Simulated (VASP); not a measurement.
# Rh (Immm) in VASP: further runs

The runs below take Rh through single point, with PBE.

Program: VASP 6.6.1. These are calculated values, not measurements. Logs are shortened: lines on timing, memory, paths and dates and some standing lists are left out, and cuts for length are marked.

## (1) The cell of the first run

The structure is orthorhombic, space group Immm (No. 71). Conventional cell: a = 2.662 Å, b = 2.716 Å, c = 3.803 Å, α = 90.00°, β = 90.00°, γ = 90.00°. Within 3.5 Å of Rh (site symmetry mmm) lie 12 Rh at 2.66 to 2.72 Å.

## (2) Single point, PBE (strain -0.0200 x Voigt [0, 0, 0, 1, 0, 0])

Input file INCAR:

```
PREC = Accurate ; ENCUT = 520
EDIFF = 1E-6 ; ISMEAR = 0
SIGMA = 0.15 ; LREAL = False
LASPH = True ; NELM = 80
ALGO = Fast ; ISIF = 2
LWAVE = False ; LCHARG = False
GGA = PE ; NBANDS = 14
```

Input file KPOINTS:

```
Automatic mesh
0
Gamma
  22 22 22
```

Input file POSCAR:

```
Rh
1.0
    0.0000000000      1.8825345000      1.8825345000
    1.9015500000     -0.0190155000      1.9015500000
    1.9015500000      1.9015500000     -0.0190155000
Rh
1
Direct
    0.0000000000      0.0000000000      0.0000000000
```

Potentials or basis: VASP PAW PBE potentials, release 64 (Rh_pv).

The run is started by

```console
$ cat potpaw_PBE.64/Rh_pv/POTCAR > POTCAR
$ mpirun -np 1 vasp_std > vasp.out
```

OUTCAR:

```text
PREC = Accurate
   ENCUT = 520
   EDIFF = 1E-6
   ISMEAR = 0
   LREAL = False
   LASPH = True
   NELM = 80
   ISIF = 2
   GGA = PE

 ion  position               nearest neighbor table
   1  0.000  0.000  0.000-

  LATTYP: Found a body centered orthorhombic cell.
 ALAT       =     2.6623058215
 B/A-ratio  =     1.0202020202
 C/A-ratio  =     1.4284985479

  Lattice vectors:

 A1 = (  -1.9015500000,   0.0190155000,  -1.9015500000)
 A2 = (  -1.9015500000,  -0.0190155000,   1.9015500000)
 A3 = (   1.9015500000,   1.9015500000,  -0.0190155000)

Analysis of symmetry for initial positions (statically):
=====================================================================
 Subroutine PRICEL returns:
 Original cell was already a primitive cell.

 Routine SETGRP: Setting up the symmetry group for a
 body centered orthorhombic supercell.

 Subroutine GETGRP returns: Found  8 space group operations
 (whereof  8 operations were pure point group operations)
 out of a pool of  8 trial point group operations.

The static configuration has the point symmetry D_2h.

Analysis of symmetry for dynamics (positions and initial velocities):
=====================================================================
 Subroutine PRICEL returns:
 Original cell was already a primitive cell.

 Routine SETGRP: Setting up the symmetry group for a
 body centered orthorhombic supercell.

 Subroutine GETGRP returns: Found  8 space group operations
 (whereof  8 operations were pure point group operations)
 out of a pool of  8 trial point group operations.

The dynamic configuration has the point symmetry D_2h.

 Subroutine INISYM returns: Found  8 space group operations
 (whereof  8 operations are pure point group operations),
 and found     1 'primitive' translations

----------------------------------------------------------------------------------------

                                     Primitive cell

  volume of cell :      13.7502

  direct lattice vectors                    reciprocal lattice vectors
     0.000000000  1.882534500  1.882534500    -0.262943388  0.265599382  0.265599382
     1.901550000 -0.019015500  1.901550000     0.262943388 -0.260339988  0.260339988
     1.901550000  1.901550000 -0.019015500     0.262943388  0.260339988 -0.260339988

  length of vectors
     2.662305822  2.689265029  2.689265029     0.458503314  0.452430154  0.452430154

  position of ions in fractional coordinates (direct lattice)
     0.000000000  0.000000000  0.000000000

  ion indices of the primitive-cell ions
   primitive index   ion index
[... 83 lines left out ...]
   PSTRESS=    0.0 pullay stress
   NELECT =      15.0000    total number of electrons
   NUPDOWN=      -1.0000    fix difference up-down
   EMIN   =  10.00;   EMAX   =-10.00  energy-range for DOS
   EFERMI =   0.00;   METHOD = LEGACY
   ISMEAR =     0;   SIGMA  =   0.15  broadening in eV -4-tet -1-fermi 0-gaus
   EFERMI_NEDOS =   21; number of points for ismear=-14 and -15
   IALGO  =     68    algorithm
   IMIX   =      4    mixing-type and parameters
     AMIX     =   0.40;   BMIX     =  1.00
     AMIX_MAG =   1.60;   BMIX_MAG =  1.00
  volume/ion in A,a.u.               =      13.75        92.79
  Fermi-wavevector in a.u.,A,eV,Ry     =   1.685267  3.184692 38.642232  2.840124
  Thomas-Fermi vector in A             =   2.768141
   LORBIT       =      0    0 simple, 1 ext, 2 COOP (PROOUT), +10 PAW based schemes
   GGA     = PE    functional components
   LHFCALC =     F    Hartree Fock is set to
   AEXX    =    0.0000 exact exchange contribution
   IVDW    =     0    specifies the selected vdW correction
   LEPSILON=     F    determine dielectric tensor
   LRPA    =     F    only Hartree local field effects (RPA)
 non-spin polarized calculation
 RMM-DIIS sequential band-by-band and
 Gauss-broadening in eV      SIGMA  =   0.15
  energy-cutoff  :      520.00
  volume of cell :       13.75
 maximum number of plane-waves:       382
   NGX =  9   NGY =  9   NGZ =  9

 number of electron      15.0000005 magnetization

 Free energy of the ion-electron system (eV)
  ---------------------------------------------------
  ext. energy  EPLUGINS =         0.00000000
  ---------------------------------------------------
  free energy    TOTEN  =        -7.25720478 eV

  energy without entropy =       -7.24202447  energy(sigma->0) =       -7.24961462

 E-fermi :  11.8954     XC(G=0): -14.0308

 val. band max:       11.8952397483   @ k =  -0.1364   0.3182   0.2273
 cond. band min:      11.8966042618   @ k =  -0.0455   0.3636   0.0909
 fundamental gap:      0.0013645135
 Fermi energy:        11.8953792406

 k-point     1 :       0.0000    0.0000    0.0000
  band No.  band energies     occupation
      1     -34.4813      2.00000
      2     -34.4782      2.00000
      3     -34.4745      2.00000
      4       3.9441      2.00000
      5       8.7042      2.00000
      6       8.8123      2.00000
      7       8.9479      2.00000
      8      10.9131      2.00000
      9      10.9161      2.00000
     10      27.8937      0.00000
     11      32.4328      0.00000
     12      33.0433      0.00000
     13      33.3649      0.00000
     14      33.6838      0.00000
[... 377 lines left out ...]
      1     -35.2208      2.00000
      2     -34.5954      2.00000
      3     -34.5884      2.00000
      4       5.8478      2.00000
      5       8.5896      2.00000
      6       8.8757      2.00000
      7      11.7065      1.92509
      8      12.5251      0.00000
      9      13.4906      0.00000
     10      20.7261      0.00000
     11      27.4333      0.00000
     12      32.4319      0.00000
     13      32.7327      0.00000
     14      33.0823      0.00000

 [... further k-points ...]

------------------------ aborting loop because EDIFF is reached ----------------------------------------

  FORCE on cell =-STRESS in cart. coord.  units (eV):
  Direction    XX          YY          ZZ          XY          YZ          ZX
  --------------------------------------------------------------------------------------
  -------------------------------------------------------------------------------------
  Total        0.5005109      0.5191841      0.5191841      0.0000000      0.3497087      0.0000000
  in kB       58.3195670     60.4953753     60.4953753      0.0000000     40.7480891      0.0000000
  external PRESSURE =      59.7701059 kB  Pullay stress =       0.0000000 kB

 VOLUME and BASIS-vectors are now :
 -----------------------------------------------------------------------------
  energy-cutoff  :      520.00
  volume of cell :       13.75
      direct lattice vectors                 reciprocal lattice vectors
     0.000000000  1.882534500  1.882534500    -0.262943388  0.265599382  0.265599382
     1.901550000 -0.019015500  1.901550000     0.262943388 -0.260339988  0.260339988
     1.901550000  1.901550000 -0.019015500     0.262943388  0.260339988 -0.260339988

 POSITION                                       TOTAL-FORCE (eV/Angst)
 -----------------------------------------------------------------------------------
      0.00000      0.00000      0.00000         0.000000     -0.000000      0.000000
 -----------------------------------------------------------------------------------
    total drift:                               -0.000000     -0.000000     -0.000000

  FREE ENERGIE OF THE ION-ELECTRON SYSTEM (eV)
  ---------------------------------------------------
  free  energy   TOTEN  =        -7.2572047794 eV

  energy  without entropy=       -7.2420244672  energy(sigma->0) =       -7.24961462
```

OSZICAR:

```text
N       E                     dE             d eps       ncg     rms          rms(c)
DAV:   1     0.120261551363E+03    0.12026E+03   -0.87949E+03 42950   0.115E+03
DAV:   2    -0.617672585840E+01   -0.12644E+03   -0.12081E+03 47622   0.341E+02
DAV:   3    -0.774882291529E+01   -0.15721E+01   -0.15693E+01 51264   0.417E+01
DAV:   4    -0.775463907863E+01   -0.58162E-02   -0.58160E-02 48998   0.260E+00
DAV:   5    -0.775469022897E+01   -0.51150E-04   -0.51149E-04 50238   0.215E-01    0.102E+01
RMM:   6    -0.727636958069E+01    0.47832E+00   -0.77407E-01 45691   0.864E+00    0.361E+00
RMM:   7    -0.726049676824E+01    0.15873E-01   -0.31430E-02 46796   0.192E+00    0.165E+00
RMM:   8    -0.725747382875E+01    0.30229E-02   -0.56624E-03 50745   0.845E-01    0.235E-01
RMM:   9    -0.725719806192E+01    0.27577E-03   -0.60995E-04 52596   0.279E-01    0.159E-02
RMM:  10    -0.725720734127E+01   -0.92793E-05   -0.68860E-05 52922   0.107E-01    0.151E-02
RMM:  11    -0.725720465794E+01    0.26833E-05   -0.44825E-06 49259   0.266E-02    0.195E-03
RMM:  12    -0.725720477935E+01   -0.12141E-06   -0.94170E-07 35977   0.125E-02
   1 F= -.72572048E+01 E0= -.72496146E+01  d E =-.151803E-01
```

stdout:

```text
POSCAR found type information on POSCAR Rh
 POSCAR found :  1 types and       1 ions
 scaLAPACK will be used
 LDA part: xc-table for (Slater+PW92), standard interpolation
 POSCAR, INCAR and KPOINTS ok, starting setup
 FFT: planning ... GRIDC
 FFT: planning ... GRID_SOFT
 FFT: planning ... GRID
 WAVECAR not read
 entering main loop
WARNING in EDDRMM: call to ZHEGV failed, returncode =   8  4     14
WARNING in EDDRMM: call to ZHEGV failed, returncode =   6  3     13
```

It took 1.9 min on 1 thread of Oxide Virtual Turin-like, shared host; peak memory 0.32 GiB.

What came out:

```yaml
Free_energy: -7.2572 eV
Pressure: 6.0 GPa
Band_gap_on_the_k_mesh: zero (an odd number of electrons rules out a gap without spin polarisation)
```

Caveat: the cell differs from its parent crystal (strain -0.0200 x Voigt [0, 0, 0, 1, 0, 0]); the cell stands under pressure.

## (3) Single point, PBE (strain +0.0150 x Voigt [0, 0, 0, 1, 0, 0])

Input file INCAR:

```
  PREC = Accurate
  ENCUT = 520
  EDIFF = 1E-6
  ISMEAR = 0
  SIGMA = 0.15
  LREAL = F
  LASPH = T
  NELM = 80
  ALGO = Fast
  ISIF = 2
  LWAVE = F
  LCHARG = F
  GGA = PE
  NBANDS = 14
```

Input file KPOINTS:

```
regular mesh
0
Gamma
  22 22 22
```

Input file POSCAR:

```
Rh
1.0
    0.0000000000      1.9158116250      1.9158116250
    1.9015500000      0.0142616250      1.9015500000
    1.9015500000      1.9015500000      0.0142616250
Rh
1
Direct
    0.0000000000      0.0000000000      0.0000000000
```

Potentials or basis: VASP PAW PBE potentials, release 64 (Rh_pv).

The run is started by

```console
$ cat potpaw_PBE.64/Rh_pv/POTCAR > POTCAR
$ mpirun -np 1 vasp_std > vasp.out
```

Run time: 1.9 min. Hardware: 1 thread of Oxide Virtual Turin-like, shared host; peak memory 0.32 GiB.

Results (log left out):

```
Free energy            : -7.2588 eV
Pressure               : 5.9 GPa
Band gap on the k mesh : zero (an odd number of electrons rules out a gap without spin polarisation)
```

Stress tensor (GPa, compression positive):
```
 5.83  0.00  0.00
 0.00  5.95 -3.06
 0.00 -3.06  5.95
```

Levels at points of the mesh, in eV from the Fermi level:
| k point | band 4 | band 5 | band 6 | band 7 | band 8 | band 9 | band 10 | band 11 |
| --- | --- | --- | --- | --- | --- | --- | --- | --- |
| (0.00, 0.00, 0.00) | -7.95 | -3.16 | -3.08 | -2.98 | -0.98 | -0.98 | 16.00 | 20.54 |
| (0.50, 0.00, 0.00) | -6.11 | -3.22 | -3.05 | 0.51 | 0.60 | 0.66 | 8.53 | 15.57 |
| (0.00, 0.50, 0.00) | -6.11 | -3.24 | -3.08 | 0.55 | 0.63 | 0.82 | 8.76 | 15.45 |
| (0.50, 0.50, 0.00) | -6.31 | -5.94 | 0.54 | 0.99 | 1.00 | 3.27 | 12.28 | 13.33 |
| (0.00, 0.50, 0.50) | -6.31 | -5.94 | 0.55 | 0.99 | 1.00 | 3.27 | 12.28 | 13.05 |

Caveat: the cell differs from its parent crystal (strain +0.0150 x Voigt [0, 0, 0, 1, 0, 0]); the cell stands under pressure.

(Continued in part 2 of 2.)
